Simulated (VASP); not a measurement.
# VO2 (P4_2/mnm) in VASP: single point with PBE

Aim: the single point of VO2 with PBE.

Everything below comes from runs of VASP 6.6.1. Logs are shortened: lines on timing, memory, paths and dates and some standing lists are left out, and cuts for length are marked.

## (1) The cell of the first run

The structure is tetragonal, space group P4_2/mnm (No. 136). Conventional cell: a = 4.555 Å, b = 4.555 Å, c = 2.853 Å, α = 90.00°, β = 90.00°, γ = 90.00°. Within 2.5 Å of V (site symmetry mmm) lie 6 O at 1.92 to 1.93 Å. Within 2.6 Å of O (site symmetry m2m) lie 3 V at 1.92 to 1.93 Å and 1 O at 2.58 Å.

## (2) Single point, PBE, collinear spin, ferromagnetic start

Contents of POSCAR:

```
VO2
1.0
    4.5546000000      0.0000000000      0.0000000000
    0.0000000000      4.5546000000      0.0000000000
    0.0000000000      0.0000000000      2.8528000000
V O
2 4
Direct
    0.0000000000      0.0000000000      0.0000000000
    0.5000000000      0.5000000000      0.5000000000
    0.3001000000      0.3001000000      0.0000000000
    0.1999000000      0.8001000000      0.5000000000
    0.6999000000      0.6999000000      0.0000000000
    0.8001000000      0.1999000000      0.5000000000
```

Contents of INCAR.step1:

```
PREC = Accurate
ENCUT = 520
EDIFF = 1E-6
ISMEAR = -1
SIGMA = 0.08
LREAL = False
LASPH = True
NELM = 200
ALGO = Normal
ISIF = 2
LWAVE = False
LCHARG = True
ISPIN = 2
MAGMOM = 1.5 1.5 0 0 0 0
LMAXMIX = 4
GGA = PE
NBANDS = 38
GGA_COMPAT = False
NEDOS = 2001
LORBIT = 11
```

Contents of KPOINTS.step1:

```
Automatic mesh
0
Gamma
  7 7 11
```

Contents of INCAR.step2:

```
PREC = Accurate
ENCUT = 520
EDIFF = 1E-6
ISMEAR = -5
SIGMA = 0.08
LREAL = False
LASPH = True
NELM = 200
ALGO = Normal
ISIF = 2
LWAVE = False
LCHARG = False
ISPIN = 2
MAGMOM = 1.5 1.5 0 0 0 0
LORBIT = 11
LMAXMIX = 4
GGA = PE
NEDOS = 1001
ICHARG = 11
GGA_COMPAT = False
```

Contents of KPOINTS.step2:

```
Automatic mesh
0
Gamma
  11 11 17
```

Potentials or basis: VASP PAW PBE potentials, release 64 (V_sv, O).

Command:

```console
cat potpaw_PBE.64/V_sv/POTCAR potpaw_PBE.64/O/POTCAR > POTCAR
cp INCAR.step1 INCAR
cp KPOINTS.step1 KPOINTS
mpirun -np 1 vasp_std > vasp.out
cp INCAR.step2 INCAR
cp KPOINTS.step2 KPOINTS
mpirun -np 1 vasp_std > vasp.out
```

OUTCAR:

```text
PREC = Accurate
   ENCUT = 520
   EDIFF = 1E-6
   ISMEAR = -5
   LREAL = False
   LASPH = True
   NELM = 200
   ISIF = 2
   ISPIN = 2
   LORBIT = 11
   GGA = PE
   ICHARG = 11

 ion  position               nearest neighbor table
   1  0.000  0.000  0.000-   4 1.92   6 1.92   4 1.92   6 1.92   5 1.93   3 1.93
   2  0.500  0.500  0.500-   3 1.92   5 1.92   3 1.92   5 1.92   4 1.93   6 1.93
   3  0.300  0.300  0.000-   2 1.92   2 1.92   1 1.93
   4  0.200  0.800  0.500-   1 1.92   1 1.92   2 1.93
   5  0.700  0.700  0.000-   2 1.92   2 1.92   1 1.93
   6  0.800  0.200  0.500-   1 1.92   1 1.92   2 1.93

  LATTYP: Found a simple tetragonal cell.
 ALAT       =     4.5546000000
 C/A-ratio  =     0.6263557722

  Lattice vectors:

 A1 = (   4.5546000000,   0.0000000000,   0.0000000000)
 A2 = (   0.0000000000,   4.5546000000,   0.0000000000)
 A3 = (   0.0000000000,   0.0000000000,   2.8528000000)

Analysis of symmetry for initial positions (statically):
=====================================================================
 Subroutine PRICEL returns:
 Original cell was already a primitive cell.

 Routine SETGRP: Setting up the symmetry group for a
 simple tetragonal supercell.

 Subroutine GETGRP returns: Found 16 space group operations
 (whereof  8 operations were pure point group operations)
 out of a pool of 16 trial point group operations.

The static configuration has the point symmetry D_2h.
 The point group associated with its full space group is D_4h.

Analysis of symmetry for dynamics (positions and initial velocities):
=====================================================================
 Subroutine PRICEL returns:
 Original cell was already a primitive cell.

 Routine SETGRP: Setting up the symmetry group for a
 simple tetragonal supercell.

 Subroutine GETGRP returns: Found 16 space group operations
 (whereof  8 operations were pure point group operations)
 out of a pool of 16 trial point group operations.

The dynamic configuration has the point symmetry D_2h.
 The point group associated with its full space group is D_4h.

Analysis of structural, dynamic, and magnetic symmetry:
=====================================================================
 Subroutine PRICEL returns:
 Original cell was already a primitive cell.

 Routine SETGRP: Setting up the symmetry group for a
 simple tetragonal supercell.

 Subroutine GETGRP returns: Found 16 space group operations
 (whereof  8 operations were pure point group operations)
 out of a pool of 16 trial point group operations.

The overall configuration has the point symmetry D_2h.
 The point group associated with its full space group is D_4h.

 Subroutine INISYM returns: Found 16 space group operations
 (whereof  8 operations are pure point group operations),
 and found     1 'primitive' translations

----------------------------------------------------------------------------------------

                                     Primitive cell

  volume of cell :      59.1796

  direct lattice vectors                    reciprocal lattice vectors
     4.554600000  0.000000000  0.000000000     0.219558249  0.000000000  0.000000000
     0.000000000  4.554600000  0.000000000     0.000000000  0.219558249  0.000000000
     0.000000000  0.000000000  2.852800000     0.000000000  0.000000000  0.350532810

  length of vectors
     4.554600000  4.554600000  2.852800000     0.219558249  0.219558249  0.350532810

  position of ions in fractional coordinates (direct lattice)
     0.000000000  0.000000000  0.000000000
     0.500000000  0.500000000  0.500000000
     0.300100000  0.300100000  0.000000000
     0.199900000  0.800100000  0.500000000
     0.699900000  0.699900000  0.000000000
     0.800100000  0.199900000  0.500000000

  ion indices of the primitive-cell ions
   primitive index   ion index
                 1           1
                 2           2
                 3           3
                 4           4
                 5           5
                 6           6

----------------------------------------------------------------------------------------

 KPOINTS: Automatic mesh

Automatic generation of k-mesh.
 Grid dimensions read from file:
 generate k-points for:   11   11   17

 Generating k-lattice:

  Cartesian coordinates                     Fractional coordinates (reciprocal lattice)
     0.019959841  0.000000000  0.000000000     0.090909091  0.000000000  0.000000000
     0.000000000  0.019959841  0.000000000     0.000000000  0.090909091  0.000000000
     0.000000000  0.000000000  0.020619577     0.000000000  0.000000000  0.058823529

  Length of vectors
     0.019959841  0.019959841  0.020619577

  Shift w.r.t. Gamma in fractional coordinates (k-lattice)
     0.000000000  0.000000000  0.000000000

 TETIRR: Found   3057 inequivalent tetrahedra from    12342

 Subroutine IBZKPT returns following result:
 ===========================================

 Found    189 irreducible k-points:

 Following reciprocal coordinates:
            Coordinates               Weight
  0.000000  0.000000  0.000000      1.000000
  0.090909  0.000000  0.000000      4.000000
  0.181818  0.000000  0.000000      4.000000
  0.272727  0.000000  0.000000      4.000000
  0.363636  0.000000  0.000000      4.000000
  0.454545  0.000000  0.000000      4.000000
[... 16 lines left out ...]
  0.090909  0.000000  0.058824      8.000000
  0.181818  0.000000  0.058824      8.000000
 [... further k-points ...]
   k-points           NKPTS =    189   k-points in BZ     NKDIM =    189   number of bands    NBANDS=     32
   number of dos      NEDOS =   1001   number of ions     NIONS =      6
   total plane-waves  NPLWV =  31104
   dimension x,y,z NGX =    36 NGY =   36 NGZ =   24
   dimension x,y,z NGXF=    72 NGYF=   72 NGZF=   48
   ions per type =               2   4
   NGX,Y,Z   is equivalent  to a cutoff of  13.14, 13.14, 13.99 a.u.
   NGXF,Y,Z  is equivalent  to a cutoff of  26.28, 26.28, 27.97 a.u.
 SYSTEM =  unknown system
   PREC   = accura    normal or accurate (medium, high low for compatibility)
   ISTART =      0    job   : 0-new  1-cont  2-samecut
   ICHARG =     11    charge: 1-file 2-atom 10-const
   ISPIN  =      2    spin polarized calculation?
   LNONCOLLINEAR =      F non collinear calculations
   LSORBIT =      F    spin-orbit coupling
   LASPH  =      T    aspherical Exc in radial PAW
   ENCUT  =  520.0 eV  38.22 Ry    6.18 a.u.   8.47  8.47  5.30*2*pi/ulx,y,z
   NELM   =    200;   NELMIN=  2; NELMDL=  0     # of ELM steps
   EDIFF  = 0.1E-05   stopping-criterion for ELM
   LREAL  =      F    real-space projection
   EDIFFG = 0.1E-04   stopping-criterion for IOM
   NSW    =      0    number of steps for IOM
   IBRION =     -1    ionic relax: 0-MD 1-quasi-New 2-CG
   NFREE  =      0    steps in history (QN), initial steepest desc. (CG)
   ISIF   =      2    stress and relaxation
   ISYM   =      2    0-nonsym 1-usesym 2-fastsym
   POTIM  = 0.5000    time-step for ionic-motion
   TEBEG  =    0.0;   TEEND  =   0.0 temperature during run
   PSTRESS=    0.0 pullay stress
   NELECT =      50.0000    total number of electrons
   NUPDOWN=      -1.0000    fix difference up-down
   EMIN   =  10.00;   EMAX   =-10.00  energy-range for DOS
   EFERMI =   0.00;   METHOD = LEGACY
   ISMEAR =    -5;   SIGMA  =   0.08  broadening in eV -4-tet -1-fermi 0-gaus
   EFERMI_NEDOS =   21; number of points for ismear=-14 and -15
   IALGO  =     38    algorithm
   IMIX   =      4    mixing-type and parameters
     AMIX     =   0.40;   BMIX     =  1.00
     AMIX_MAG =   1.60;   BMIX_MAG =  1.00
  volume/ion in A,a.u.               =       9.86        66.56
  Fermi-wavevector in a.u.,A,eV,Ry     =   1.547655  2.924644 32.589175  2.395237
  Thomas-Fermi vector in A             =   2.652718
   LORBIT       =     11    0 simple, 1 ext, 2 COOP (PROOUT), +10 PAW based schemes
   GGA     = PE    functional components
   LHFCALC =     F    Hartree Fock is set to
   AEXX    =    0.0000 exact exchange contribution
   IVDW    =     0    specifies the selected vdW correction
   LEPSILON=     F    determine dielectric tensor
   LRPA    =     F    only Hartree local field effects (RPA)
 spin polarized calculation
 Fermi weights with tetrahedron method with Bloechl corrections
  energy-cutoff  :      520.00
  volume of cell :       59.18
 maximum number of plane-waves:      1614
 NGX is ok and might be reduce to    36

 number of electron      49.9999986 magnetization       1.9914616

 Free energy of the ion-electron system (eV)
  ---------------------------------------------------
  ext. energy  EPLUGINS =         0.00000000
  ---------------------------------------------------
  free energy    TOTEN  =       -51.94842670 eV

  energy without entropy =      -51.94842670  energy(sigma->0) =      -51.94842670

 E-fermi :   6.2858     XC(G=0): -11.7598

 val. band max:        6.3149141477   @ k =   0.2727   0.0000   0.1765
 cond. band min:       6.2625485618   @ k =   0.1818   0.0000   0.1176
 fundamental gap:     -0.0523655860
 Fermi energy:         6.2858290547

 spin component 1

 k-point     1 :       0.0000    0.0000    0.0000
  band No.  band energies     occupation
      1     -59.8039      1.00000
      2     -59.7946      1.00000
      3     -33.6366      1.00000
      4     -33.6366      1.00000
      5     -33.5603      1.00000
      6     -33.5509      1.00000
[... 24 lines left out ...]
     31       8.1980      0.00000
     32      10.3509      0.00000

 k-point     2 :       0.0909    0.0000    0.0000
  band No.  band energies     occupation
      1     -59.8037      1.00000
      2     -59.7948      1.00000
      3     -33.6350      1.00000
      4     -33.6349      1.00000
      5     -33.5599      1.00000
      6     -33.5527      1.00000
[... 762 lines left out ...]
 k-point    24 :       0.1818    0.0000    0.0588
  band No.  band energies     occupation
      1     -59.8020      1.00000
      2     -59.7944      1.00000
      3     -33.6282      1.00000
      4     -33.6276      1.00000
      5     -33.5700      1.00000
      6     -33.5593      1.00000
[... 24 lines left out ...]
     31       8.4715      0.00000
     32      10.1700      0.00000

 [... further k-points ...]

 spin component 2

 k-point     1 :       0.0000    0.0000    0.0000
  band No.  band energies     occupation
      1     -58.7047      1.00000
      2     -58.6948      1.00000
      3     -32.5505      1.00000
      4     -32.5505      1.00000
      5     -32.4986      1.00000
      6     -32.4777      1.00000
[... 24 lines left out ...]
     31       9.1877      0.00000
     32      10.8178      0.00000

 k-point     2 :       0.0909    0.0000    0.0000
  band No.  band energies     occupation
      1     -58.7045      1.00000
      2     -58.6950      1.00000
      3     -32.5487      1.00000
      4     -32.5485      1.00000
      5     -32.4982      1.00000
      6     -32.4781      1.00000
[... 762 lines left out ...]
 k-point    24 :       0.1818    0.0000    0.0588
  band No.  band energies     occupation
      1     -58.7027      1.00000
      2     -58.6945      1.00000
      3     -32.5414      1.00000
      4     -32.5405      1.00000
      5     -32.5085      1.00000
      6     -32.4921      1.00000
[... 24 lines left out ...]
     31       9.1215      0.00000
     32      10.6310      0.00000

 [... further k-points ...]

------------------------ aborting loop because EDIFF is reached ----------------------------------------

  FORCE on cell =-STRESS in cart. coord.  units (eV):
  Direction    XX          YY          ZZ          XY          YZ          ZX
  --------------------------------------------------------------------------------------
  -------------------------------------------------------------------------------------
  Total        1.1317414      1.1317414      0.3622012      0.0000000      0.0000000      0.0000000
  in kB       30.6398044     30.6398044      9.8059264      0.0000000      0.0000000      0.0000000
  external PRESSURE =      23.6951784 kB  Pullay stress =       0.0000000 kB

 VOLUME and BASIS-vectors are now :
 -----------------------------------------------------------------------------
  energy-cutoff  :      520.00
  volume of cell :       59.18
      direct lattice vectors                 reciprocal lattice vectors
     4.554600000  0.000000000  0.000000000     0.219558249  0.000000000  0.000000000
     0.000000000  4.554600000  0.000000000     0.000000000  0.219558249  0.000000000
     0.000000000  0.000000000  2.852800000     0.000000000  0.000000000  0.350532810

 POSITION                                       TOTAL-FORCE (eV/Angst)
 -----------------------------------------------------------------------------------
      0.00000      0.00000      0.00000        -0.000000      0.000000      0.000000
      2.27730      2.27730      1.42640        -0.000000      0.000000      0.000000
      1.36684      1.36684      0.00000        -0.044977     -0.044977     -0.000000
      0.91046      3.64414      1.42640         0.044977     -0.044977     -0.000000
      3.18776      3.18776      0.00000         0.044977      0.044977      0.000000
      3.64414      0.91046      1.42640        -0.044977      0.044977      0.000000
 -----------------------------------------------------------------------------------
    total drift:                                0.000000      0.000000      0.000000

  FREE ENERGIE OF THE ION-ELECTRON SYSTEM (eV)
  ---------------------------------------------------
  free  energy   TOTEN  =       -51.9484267045 eV

  energy  without entropy=      -51.9484267045  energy(sigma->0) =      -51.94842670

 total charge

# of ion       s       p       d       tot
------------------------------------------
    1        2.283   6.337   2.909  11.529
    2        2.283   6.337   2.909  11.529
    3        1.573   3.478   0.000   5.050
    4        1.573   3.478   0.000   5.050
    5        1.573   3.478   0.000   5.050
    6        1.573   3.478   0.000   5.050
--------------------------------------------------
tot         10.858  26.585   5.817  43.260

 magnetization (x)

# of ion       s       p       d       tot
------------------------------------------
    1        0.013   0.012   1.022   1.048
    2        0.013   0.012   1.022   1.048
    3       -0.002  -0.050   0.000  -0.052
    4       -0.002  -0.050   0.000  -0.052
    5       -0.002  -0.050   0.000  -0.052
    6       -0.002  -0.050   0.000  -0.052
--------------------------------------------------
tot          0.019  -0.178   2.045   1.886
```

Run time: 23 min. Hardware: 1 thread of Oxide Virtual Turin-like, shared host; peak memory 0.52 GiB.

What came out:

- Net moment: 1.99 μB per cell
- Site moments: V +1.05; O -0.05 μB
- Valence electrons inside the program's atomic spheres: V 11.53; O 5.05

Levels at points of the mesh, in eV from the Fermi level:
Spin up:
```tsv
k point	band 23	band 24	band 25	band 26	band 27	band 28	band 29	band 30
(0.00, 0.00, 0.00)	-1.91	-1.47	-1.00	-0.75	-0.35	-0.35	-0.27	1.83
```
Spin down:
```csv
k point,band 21,band 22,band 23,band 24,band 25,band 26,band 27,band 28
"(0.00, 0.00, 0.00)",-2.15,-2.00,-2.00,-1.49,0.21,0.28,0.79,0.91
```

Caveat: semilocal functionals often make such compounds metallic where correlation or magnetic order opens a gap, which also shifts bond lengths.
